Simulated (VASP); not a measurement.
Write the native input for VASP 6.6.1 that does the following.

- Task: single point
- Functional: PBE
- Potentials or basis: VASP PAW PBE potentials, release 64 (Be, Zn, O)
- Cutoff: 600 eV
- k mesh: 10 × 10 × 10
- Occupations: gaussian, width 0.1 eV
- Spin: no spin polarisation
- Dipole correction: no
- Further INCAR settings: ALGO = Normal; EDIFF = 1e-06; NBANDS = 20

The structure of Be3ZnO lies in POSCAR:

```
Be3ZnO
1.0
    3.5779347355      0.0000000000      0.0000000000
    0.0000000000      3.5779347355      0.0000000000
    0.0000000000      0.0000000000      3.5779347355
Be Zn O
3 1 1
Direct
    0.0000000000      0.5000000000      0.5000000000
    0.5000000000      0.5000000000      0.0000000000
    0.5000000000      0.0000000000      0.5000000000
    0.0000000000      0.0000000000      0.0000000000
    0.5000000000      0.5000000000      0.5000000000
```

The cell was generated, and may not be a known phase.

These files were run (other wordings do the same):

INCAR

```
SYSTEM = Be3ZnO
PREC     = Accurate       ! precision mode
ENCUT    = 600            ! plane-wave cutoff, eV
EDIFF    = 1E-6           ! SCF threshold, eV
ISMEAR   = 0              ! smearing method
SIGMA    = 0.1            ! smearing width, eV
LREAL    = .False.        ! projectors in reciprocal space
LASPH    = .True.         ! aspherical terms in the spheres
NELM     = 120            ! most SCF steps
ALGO     = Normal         ! electronic algorithm
ISIF     = 2              ! what is computed and relaxed
LWAVE    = .False.        ! write WAVECAR
LCHARG   = .True.         ! write CHGCAR
GGA      = PE             ! functional
LELF     = .True.         ! ELF
LVHAR    = .True.       
NBANDS   = 20             ! bands
GGA_COMPAT= .False.
```

KPOINTS

```
regular mesh
0
Gamma
  10 10 10
  0 0 0
```

Potentials or basis: VASP PAW PBE potentials, release 64 (Be, Zn, O).

Command:

```console
$ cat potpaw_PBE.64/Be/POTCAR potpaw_PBE.64/Zn/POTCAR potpaw_PBE.64/O/POTCAR > POTCAR
$ mpirun -np 1 vasp_std > vasp.out
```

It gave:

```yaml
Pressure: 0.1 GPa
Band_gap_on_the_k_mesh: zero (bands 12 and 13 overlap by 3.40 eV)
```

Wall time 71 s on 1 thread of Intel Xeon 8481C (shared host), peak memory 0.21 GiB.
